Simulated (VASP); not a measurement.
Wanted: the native input for a VASP 6.6.1 run.

* Task: single point
* Functional: PBE
* Potentials or basis: VASP PAW PBE potentials, release 64 (Al, N)
* Cutoff: 600 eV
* k mesh: 12 × 12 × 7
* Occupations: fermi-dirac, width 0.02 eV
* Spin: no spin polarisation
* Dipole correction: no
* Further INCAR settings: ALGO = Normal; EDIFF = 1e-06; NBANDS = 16

The structure of AlN lies in POSCAR:

```
AlN
1.0
    3.1285881360      0.0000000000      0.0000000000
   -1.5642940680      2.7094368037      0.0000000000
    0.0000000000      0.0000000000      5.0169550000
Al N
2 2
Direct
    0.6666666700      0.3333333300      0.5012802409
    0.3333333300      0.6666666700      0.9992870000
    0.6666666700      0.3333333300      0.8807130000
    0.3333333300      0.6666666700      0.3807130000
```

One way to write it, as run:

INCAR

```
SYSTEM = AlN
  PREC = Accurate
  ENCUT = 600
  EDIFF = 1E-6
  ISMEAR = -1
  SIGMA = 0.02
  LREAL = .False.
  LASPH = .True.
  NELM = 120
  ALGO = Normal
  ISIF = 2
  LWAVE = .False.
  LCHARG = .False.
  GGA = PE
  NBANDS = 16
  GGA_COMPAT = .False.
```

KPOINTS

```
Automatic mesh
0
Gamma
  12 12 7
  0 0 0
```

Potentials or basis: VASP PAW PBE potentials, release 64 (Al, N).

The run is started by

```console
$ cat potpaw_PBE.64/Al/POTCAR potpaw_PBE.64/N/POTCAR > POTCAR
$ mpirun -np 1 vasp_std > vasp.out
```

Results of the run:

```
Pressure               : -0.1 GPa
Largest force          : 0.210 eV/Å
Band gap on the k mesh : 4.07 eV
```

It took 67 s on 1 thread of Intel(R) Xeon(R) Platinum 8259CL CPU @ 2.50GHz (Skylake/Cascade Lake) (shared host), peak memory 0.22 GiB.
